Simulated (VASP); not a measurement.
# Ga3Te2O (Pmmm) in VASP: further runs

The runs below take Ga3Te2O through single point, with PBE.

All numbers are computed with VASP 6.6.1; they aren't measurements. Logs are shortened: lines on timing, memory, paths and dates and some standing lists are left out, and cuts for length are marked.

### Step 1. The cell of the first run

The structure is orthorhombic, space group Pmmm (No. 47). The conventional cell has a = 4.242 Å, b = 5.023 Å, c = 7.092 Å, α = 90.00°, β = 90.00°, γ = 90.00°. Ga (site symmetry mm2) has 1 Ga at 2.35 Å and 4 Te at 2.43 to 2.77 Å within 3.1 Å. Within 2.8 Å of Ga (site symmetry mmm) lie 4 Te at 2.12 to 2.51 Å. Within 2.8 Å of Te (site symmetry mmm) lie 6 Ga at 2.12 to 2.77 Å. Within 3.3 Å of Te (site symmetry mmm) lie 6 Ga at 2.43 to 2.51 Å and 4 Te at 3.29 Å. Within 4.5 Å of O (site symmetry mmm) lie 8 Ga at 3.45 to 4.13 Å and 2 Te at 3.55 Å and 2 O at 4.24 Å.

The cell was generated, and may not be a known phase.

### Step 2. Single point, PBE

Input file INCAR:

```
SYSTEM = Ga3Te2O
  PREC = Accurate
  ENCUT = 520
  EDIFF = 1E-6
  ISMEAR = 0
  SIGMA = 0.1
  LREAL = .FALSE.
  LASPH = .TRUE.
  NELM = 60
  ALGO = Normal
  ISIF = 2
  LWAVE = .FALSE.
  LCHARG = .FALSE.
  GGA = PE
  NBANDS = 38
```

Input file KPOINTS:

```
regular mesh
0
G
  4 4 4
  0 0 0
```

Input file POSCAR:

```
Ga3Te2O
1.0
    4.2417009200      0.0000000000      0.0000000000
    0.0000000000      5.0230552500      0.0000000000
    0.0000000000      0.0000000000      7.0921058900
Ga Te O
3 2 1
Direct
    0.0000000000      0.5000000000      0.8340126800
    0.0000000000      0.5000000000      0.1659873200
    0.5000000000      0.0000000000      0.0000000000
    0.0000000000      0.0000000000      0.0000000000
    0.5000000000      0.5000000000      0.0000000000
    0.0000000000      0.0000000000      0.5000000000
```

Potentials or basis: VASP PAW PBE potentials, release 64 (Ga_d, Te, O).

The run is started by

```bash
> cat potpaw_PBE.64/Ga_d/POTCAR potpaw_PBE.64/Te/POTCAR potpaw_PBE.64/O/POTCAR > POTCAR
> mpirun -np 1 vasp_std > vasp.out
```

OUTCAR:

```text
SYSTEM = Ga3Te2O
   PREC = Accurate
   ENCUT = 520
   EDIFF = 1E-6
   ISMEAR = 0
   LREAL = .FALSE.
   LASPH = .TRUE.
   NELM = 60
   ISIF = 2
   GGA = PE

 ion  position               nearest neighbor table
   1  0.000  0.500  0.834-   2 2.35   5 2.43   5 2.43   4 2.77   4 2.77
   2  0.000  0.500  0.166-   1 2.35   5 2.43   5 2.43   4 2.77   4 2.77
   3  0.500  0.000  0.000-   4 2.12   4 2.12   5 2.51   5 2.51
   4  0.000  0.000  0.000-   3 2.12   3 2.12   1 2.77   1 2.77   2 2.77   2 2.77   5 3.29   5 3.29
                             5 3.29   5 3.29
   5  0.500  0.500  0.000-   1 2.43   2 2.43   1 2.43   2 2.43   3 2.51   3 2.51   4 3.29   4 3.29
                             4 3.29   4 3.29
   6  0.000  0.000  0.500-

  LATTYP: Found a simple orthorhombic cell.
 ALAT       =     4.2417009200
 B/A-ratio  =     1.1842077847
 C/A-ratio  =     1.6719957450

  Lattice vectors:

 A1 = (   4.2417009200,   0.0000000000,   0.0000000000)
 A2 = (   0.0000000000,   5.0230552500,   0.0000000000)
 A3 = (   0.0000000000,   0.0000000000,   7.0921058900)

Analysis of symmetry for initial positions (statically):
=====================================================================
 Subroutine PRICEL returns:
 Original cell was already a primitive cell.

 Routine SETGRP: Setting up the symmetry group for a
 simple orthorhombic supercell.

 Subroutine GETGRP returns: Found  8 space group operations
 (whereof  8 operations were pure point group operations)
 out of a pool of  8 trial point group operations.

The static configuration has the point symmetry D_2h.

Analysis of symmetry for dynamics (positions and initial velocities):
=====================================================================
 Subroutine PRICEL returns:
 Original cell was already a primitive cell.

 Routine SETGRP: Setting up the symmetry group for a
 simple orthorhombic supercell.

 Subroutine GETGRP returns: Found  8 space group operations
 (whereof  8 operations were pure point group operations)
 out of a pool of  8 trial point group operations.

The dynamic configuration has the point symmetry D_2h.

 Subroutine INISYM returns: Found  8 space group operations
 (whereof  8 operations are pure point group operations),
 and found     1 'primitive' translations

----------------------------------------------------------------------------------------

                                     Primitive cell

  volume of cell :     151.1065

  direct lattice vectors                    reciprocal lattice vectors
     4.241700920  0.000000000  0.000000000     0.235754481  0.000000000  0.000000000
     0.000000000  5.023055250  0.000000000     0.000000000  0.199082023  0.000000000
     0.000000000  0.000000000  7.092105890     0.000000000  0.000000000  0.141001843

  length of vectors
     4.241700920  5.023055250  7.092105890     0.235754481  0.199082023  0.141001843

  position of ions in fractional coordinates (direct lattice)
     0.000000000  0.500000000  0.834012680
     0.000000000  0.500000000  0.165987320
     0.500000000  0.000000000  0.000000000
     0.000000000  0.000000000  0.000000000
     0.500000000  0.500000000  0.000000000
     0.000000000  0.000000000  0.500000000

  ion indices of the primitive-cell ions
   primitive index   ion index
                 1           1
                 2           2
                 3           3
                 4           4
                 5           5
                 6           6

----------------------------------------------------------------------------------------

 KPOINTS: regular mesh

Automatic generation of k-mesh.
 Grid dimensions read from file:
 generate k-points for:    4    4    4

 Generating k-lattice:

  Cartesian coordinates                     Fractional coordinates (reciprocal lattice)
     0.058938620  0.000000000  0.000000000     0.250000000  0.000000000  0.000000000
     0.000000000  0.049770506  0.000000000     0.000000000  0.250000000  0.000000000
     0.000000000  0.000000000  0.035250461     0.000000000  0.000000000  0.250000000

  Length of vectors
     0.058938620  0.049770506  0.035250461

  Shift w.r.t. Gamma in fractional coordinates (k-lattice)
     0.000000000  0.000000000  0.000000000

 Subroutine IBZKPT returns following result:
 ===========================================

 Found     27 irreducible k-points:

 Following reciprocal coordinates:
            Coordinates               Weight
  0.000000  0.000000  0.000000      1.000000
  0.250000  0.000000  0.000000      2.000000
  0.500000  0.000000  0.000000      1.000000
  0.000000  0.250000  0.000000      2.000000
  0.250000  0.250000  0.000000      4.000000
  0.500000  0.250000  0.000000      2.000000
[... 16 lines left out ...]
  0.250000  0.250000  0.500000      4.000000
  0.500000  0.250000  0.500000      2.000000
 [... further k-points ...]
   k-points           NKPTS =     27   k-points in BZ     NKDIM =     27   number of bands    NBANDS=     38
[... 32 lines left out ...]
   ISMEAR =     0;   SIGMA  =   0.10  broadening in eV -4-tet -1-fermi 0-gaus
   EFERMI_NEDOS =   21; number of points for ismear=-14 and -15
   IALGO  =     38    algorithm
   IMIX   =      4    mixing-type and parameters
     AMIX     =   0.40;   BMIX     =  1.00
     AMIX_MAG =   1.60;   BMIX_MAG =  1.00
  volume/ion in A,a.u.               =      25.18       169.95
  Fermi-wavevector in a.u.,A,eV,Ry     =   1.182875  2.235309 19.037168  1.399192
  Thomas-Fermi vector in A             =   2.319120
   LORBIT       =      0    0 simple, 1 ext, 2 COOP (PROOUT), +10 PAW based schemes
   GGA     = PE    functional components
   LHFCALC =     F    Hartree Fock is set to
   AEXX    =    0.0000 exact exchange contribution
   IVDW    =     0    specifies the selected vdW correction
   LEPSILON=     F    determine dielectric tensor
   LRPA    =     F    only Hartree local field effects (RPA)
 non-spin polarized calculation
 Gauss-broadening in eV      SIGMA  =   0.10
  energy-cutoff  :      520.00
  volume of cell :      151.11
 maximum number of plane-waves:      4088
 NGX is ok and might be reduce to    32

 number of electron      56.9999972 magnetization

 Free energy of the ion-electron system (eV)
  ---------------------------------------------------
  ext. energy  EPLUGINS =         0.00000000
  ---------------------------------------------------
  free energy    TOTEN  =        -7.81431961 eV

  energy without entropy =       -7.78681977  energy(sigma->0) =       -7.80056969

 E-fermi :   3.7498     XC(G=0):  -8.6377

 val. band max:        3.7382835851   @ k =   0.5000   0.5000   0.2500
 cond. band min:       3.7509650890   @ k =   0.0000   0.2500   0.2500
 fundamental gap:      0.0126815039
 Fermi energy:         3.7498239511

 k-point     1 :       0.0000    0.0000    0.0000
  band No.  band energies     occupation
      1     -13.7982      2.00000
      2     -12.9837      2.00000
      3     -12.7668      2.00000
      4     -12.7525      2.00000
      5     -12.5184      2.00000
      6     -12.1060      2.00000
[... 30 lines left out ...]
     37      10.4070      0.00000
     38      11.4765      0.00000

 k-point     2 :       0.2500    0.0000    0.0000
  band No.  band energies     occupation
      1     -13.5612      2.00000
      2     -12.9478      2.00000
      3     -12.8050      2.00000
      4     -12.7833      2.00000
      5     -12.5195      2.00000
      6     -12.1723      2.00000
[... 30 lines left out ...]
     37      10.1018      0.00000
     38      10.1108      0.00000

 k-point     3 :       0.5000    0.0000    0.0000
  band No.  band energies     occupation
      1     -13.3276      2.00000
      2     -12.8796      2.00000
      3     -12.8421      2.00000
      4     -12.8137      2.00000
      5     -12.5205      2.00000
      6     -12.1887      2.00000
[... 30 lines left out ...]
     37      10.9812      0.00000
[... 781 lines left out ...]
 k-point    23 :       0.2500    0.2500    0.5000
  band No.  band energies     occupation
      1     -13.5418      2.00000
      2     -12.8236      2.00000
      3     -12.8022      2.00000
      4     -12.7832      2.00000
      5     -12.5237      2.00000
      6     -12.2175      2.00000
[... 30 lines left out ...]
     37      10.3656      0.00000
     38      10.5383      0.00000

 k-point    24 :       0.5000    0.2500    0.5000
  band No.  band energies     occupation
      1     -13.3276      2.00000
      2     -12.8524      2.00000
      3     -12.8130      2.00000
      4     -12.7717      2.00000
      5     -12.5237      2.00000
      6     -12.2429      2.00000
[... 30 lines left out ...]
     37      10.1458      0.00000
     38      10.3909      0.00000

 [... further k-points ...]

------------------------ aborting loop because EDIFF is reached ----------------------------------------

  FORCE on cell =-STRESS in cart. coord.  units (eV):
  Direction    XX          YY          ZZ          XY          YZ          ZX
  --------------------------------------------------------------------------------------
  -------------------------------------------------------------------------------------
  Total       70.2491370     23.3191687      8.0327743     -0.0000000      0.0000000      0.0000000
  in kB      744.8492174    247.2523554     85.1712332     -0.0000000      0.0000000      0.0000000
  external PRESSURE =     359.0909353 kB  Pullay stress =       0.0000000 kB

 VOLUME and BASIS-vectors are now :
 -----------------------------------------------------------------------------
  energy-cutoff  :      520.00
  volume of cell :      151.11
      direct lattice vectors                 reciprocal lattice vectors
     4.241700920  0.000000000  0.000000000     0.235754481  0.000000000  0.000000000
     0.000000000  5.023055250  0.000000000     0.000000000  0.199082023  0.000000000
     0.000000000  0.000000000  7.092105890     0.000000000  0.000000000  0.141001843

 POSITION                                       TOTAL-FORCE (eV/Angst)
 -----------------------------------------------------------------------------------
      0.00000      2.51153      5.91491        -0.000000      0.000000     -6.536234
      0.00000      2.51153      1.17720         0.000000      0.000000      6.536234
      2.12085      0.00000      0.00000         0.000000      0.000000     -0.000000
      0.00000      0.00000      0.00000         0.000000      0.000000     -0.000000
      2.12085      2.51153      0.00000         0.000000      0.000000     -0.000000
      0.00000      0.00000      3.54605         0.000000      0.000000     -0.000000
 -----------------------------------------------------------------------------------
    total drift:                                0.000000      0.000000     -0.000000

  FREE ENERGIE OF THE ION-ELECTRON SYSTEM (eV)
  ---------------------------------------------------
  free  energy   TOTEN  =        -7.8143196112 eV

  energy  without entropy=       -7.7868197727  energy(sigma->0) =       -7.80056969
```

Run time: 3 min. Hardware: 1 thread of Intel Xeon Platinum 8259CL at 2.50GHz (Skylake/Cascade Lake), shared host; peak memory 0.32 GiB.

Results:

- Free energy: -7.8143 eV
- Pressure: 35.9 GPa
- Largest force: 6.536 eV/Å
- Band gap on the k mesh: zero (an odd number of electrons rules out a gap without spin polarisation)

Forces on the atoms (eV/Å):
```
Ga   0.000  0.000 -6.536
Ga   0.000  0.000  6.536
Ga   0.000  0.000  0.000
Te   0.000  0.000  0.000
Te   0.000  0.000  0.000
O    0.000  0.000  0.000
```

Levels at points of the mesh, in eV from the Fermi level:
| k point | band 25 | band 26 | band 27 | band 28 | band 29 | band 30 | band 31 | band 32 |
| --- | --- | --- | --- | --- | --- | --- | --- | --- |
| (0.00, 0.00, 0.00) | -1.44 | -0.90 | -0.29 | -0.26 | 0.01 | 0.82 | 0.89 | 1.02 |
| (0.50, 0.00, 0.00) | -0.69 | -0.37 | -0.26 | -0.17 | 0.07 | 1.23 | 1.72 | 3.35 |
| (0.00, 0.50, 0.00) | -1.81 | -1.06 | -0.61 | -0.16 | 0.02 | 0.77 | 1.34 | 2.03 |
| (0.50, 0.50, 0.00) | -0.57 | -0.53 | -0.31 | -0.22 | -0.02 | 0.99 | 1.35 | 1.58 |
| (0.00, 0.00, 0.50) | -1.41 | -1.19 | -0.53 | -0.03 | 0.31 | 0.63 | 1.08 | 1.21 |
| (0.50, 0.00, 0.50) | -0.93 | -0.57 | -0.40 | -0.35 | 0.98 | 1.34 | 1.95 | 3.64 |
| (0.00, 0.50, 0.50) | -1.62 | -0.81 | -0.62 | -0.34 | 0.01 | 0.14 | 1.49 | 1.98 |
| (0.50, 0.50, 0.50) | -0.57 | -0.53 | -0.24 | -0.23 | 0.15 | 0.43 | 1.48 | 1.61 |

Caveat: the k points lie up to 0.37 Å⁻¹ apart, too coarse for converged energies and pressures of a metal; spin-orbit coupling is left out, which moves the levels of the heavy elements; an odd number of electrons without spin polarisation forces a metal; a magnetic or distorted state may lie lower.

### Step 3. Single point, PBE

This run uses another cell than the first one, of 26.08 Å³/atom.

Input file INCAR:

```
  ALGO = Normal
  EDIFF = 1E-6
  ENCUT = 520
  GGA = PE
  ISIF = 2
  ISMEAR = 0
  LASPH = True
  LCHARG = True
  LELF = True
  LREAL = False
  LVHAR = True
  LWAVE = False
  NBANDS = 38
  NELM = 60
  PREC = Accurate
  SIGMA = 0.1
```

Input file KPOINTS:

```
k-points
0
Gamma
  4 4 4
```

Input file POSCAR:

```
Ga3Te2O
1.0
    5.5661525620      0.0000000000      0.0000000000
    0.0000000000      5.8285379118      0.0000000000
    0.0000000000      0.0000000000      4.8238410469
Ga Te O
3 2 1
Direct
    0.0000000000      0.5000000000      0.7470576128
    0.0000000000      0.5000000000      0.2529423872
    0.5000000000      0.0000000000      0.0000000000
    0.0000000000      0.0000000000      0.0000000000
    0.5000000000      0.5000000000      0.0000000000
    0.0000000000      0.0000000000      0.5000000000
```

Potentials or basis: VASP PAW PBE potentials, release 64 (Ga_d, Te, O).

The run is started by

```bash
> cat potpaw_PBE.64/Ga_d/POTCAR potpaw_PBE.64/Te/POTCAR potpaw_PBE.64/O/POTCAR > POTCAR
> mpirun -np 1 vasp_std > vasp.out
```

Wall time 3 min (1 thread of Intel Xeon Platinum 8259CL at 2.50GHz (Skylake/Cascade Lake), shared host); peak memory 0.33 GiB.

It converged, with:

```
Free energy            : -19.6293 eV
Pressure               : 0.0 GPa
Largest force          : 0.035 eV/Å
Band gap on the k mesh : zero (an odd number of electrons rules out a gap without spin polarisation)
```

Forces on the atoms (eV/Å):
```
Ga   0.000  0.000 -0.035
Ga   0.000  0.000  0.035
Ga   0.000  0.000  0.000
Te   0.000  0.000  0.000
Te   0.000  0.000  0.000
O    0.000  0.000  0.000
```

Stress tensor (GPa, compression positive):
```
 0.24  0.00  0.00
 0.00 -0.12  0.00
 0.00  0.00  0.03
```

Levels at points of the mesh, in eV from the Fermi level:
```
           k point  band 26  band 27  band 28  band 29  band 30  band 31
(0.00, 0.00, 0.00)    -2.45    -1.50    -0.74    -0.51     0.91     2.67
(0.50, 0.00, 0.00)    -1.43    -0.92    -0.77     0.41     0.54     1.83
(0.00, 0.50, 0.00)    -1.86    -0.77    -0.48     0.60     0.88     1.80
(0.50, 0.50, 0.00)    -1.31    -0.29    -0.06     0.50     0.72     1.58
(0.00, 0.00, 0.50)    -1.83    -1.71    -1.58    -1.15    -0.26     1.08
(0.50, 0.00, 0.50)    -1.49    -1.45     0.12     0.23     0.72     2.14
(0.00, 0.50, 0.50)    -1.38    -1.32    -0.98    -0.59     0.01     0.89
(0.50, 0.50, 0.50)    -0.86    -0.82    -0.72     0.97     1.33     1.95
```

Caveat: spin-orbit coupling is left out, which moves the levels of the heavy elements; an odd number of electrons without spin polarisation forces a metal; a magnetic or distorted state may lie lower.

### Step 4. Single point, PBE

This run uses another cell than the first one, of 25.66 Å³/atom.

Input file INCAR:

```
SYSTEM = Ga3Te2O
  PREC = Accurate
  ENCUT = 520
  EDIFF = 1E-6
  ISMEAR = 0
  SIGMA = 0.1
  LREAL = .FALSE.
  LASPH = .TRUE.
  NELM = 60
  ALGO = Normal
  ISIF = 2
  LWAVE = .FALSE.
  LCHARG = .FALSE.
  GGA = PE
  NBANDS = 38
```

Input file KPOINTS:

```
Automatic mesh
0
G
  8 8 6
  0 0 0
```

Input file POSCAR:

```
Ga3Te2O
1.0
    4.7468922092      0.0000000000      0.0000000000
    0.0000000000      5.6849745832      0.0000000000
    0.0000000000      0.0000000000      5.7061465176
Ga Te O
3 2 1
Direct
    0.7484375094      0.0000000000      0.5000000000
    0.2515624906      0.0000000000      0.5000000000
    0.0000000000      0.5000000000      0.0000000000
    0.0000000000      0.0000000000      0.0000000000
    0.0000000000      0.5000000000      0.5000000000
    0.5000000000      0.0000000000      0.0000000000
```

The run is started by

```bash
> cat potpaw_PBE.64/Ga_d/POTCAR potpaw_PBE.64/Te/POTCAR potpaw_PBE.64/O/POTCAR > POTCAR
> mpirun -np 1 vasp_std > vasp.out
```

It took 9.7 min on 1 thread of Intel Xeon Platinum 8259CL at 2.50GHz (Skylake/Cascade Lake), shared host; peak memory 0.6 GiB.

It converged, with:

```yaml
Free_energy: -19.7485 eV
Pressure: 0.0 GPa
Band_gap_on_the_k_mesh: zero (an odd number of electrons rules out a gap without spin polarisation)
```

Stress tensor (GPa, compression positive):
```
-0.04  0.00  0.00
 0.00  0.05  0.00
 0.00  0.00 -0.02
```

Levels at points of the mesh, in eV from the Fermi level:
```csv
k point,band 26,band 27,band 28,band 29,band 30,band 31,band 32,band 33
"(0.00, 0.00, 0.00)",-2.37,-1.62,-0.91,-0.75,0.76,2.70,3.52,3.56
"(0.50, 0.00, 0.00)",-2.27,-1.98,-1.89,-1.35,-0.29,0.97,2.49,2.67
"(0.00, 0.50, 0.00)",-1.79,-0.96,-0.81,-0.07,0.14,1.55,2.79,3.37
"(0.50, 0.50, 0.00)",-1.70,-1.66,-0.20,0.04,0.13,1.94,2.97,3.26
"(0.00, 0.00, 0.50)",-2.02,-0.96,-0.36,0.68,0.72,1.70,1.88,3.42
"(0.50, 0.00, 0.50)",-1.55,-1.52,-1.17,-0.50,0.21,0.75,1.58,3.30
"(0.00, 0.50, 0.50)",-1.22,-0.31,-0.30,0.38,0.46,1.45,1.74,1.78
"(0.50, 0.50, 0.50)",-0.99,-0.97,-0.88,0.74,1.02,1.82,1.99,2.06
```

Caveat: spin-orbit coupling is left out, which moves the levels of the heavy elements; an odd number of electrons without spin polarisation forces a metal; a magnetic or distorted state may lie lower.

### Step 5. Summary

```csv
cell,k mesh,gap on the mesh (eV),pressure (GPa),largest force (eV/Å)
"a = 4.242, b = 5.023, c = 7.092 Å, 6 atoms, atomic positions A",4 × 4 × 4,none,35.9,6.54
"a = 5.566, b = 5.829, c = 4.824 Å, 6 atoms, atomic positions B",4 × 4 × 4,none,0.0,0.03
"a = 4.747, b = 5.685, c = 5.706 Å, 6 atoms, atomic positions C",8 × 8 × 6,none,0.0,-
```

Alike in all rows: task single point; level PBE; potentials or basis VASP PAW PBE potentials, release 64 (Ga_d, Te, O); no spin polarisation; cutoff (eV) 520; smearing gaussian 0.1 eV.

Caveats: some runs use coarse meshes; spin-orbit coupling is left out, which moves the levels of the heavy elements; an odd number of electrons without spin polarisation forces a metal; a magnetic or distorted state may lie lower.

Absolute energies hang on the potentials; compare differences alone.

The gap in the log of VASP goes by the Fermi energy; the results here count the filled bands.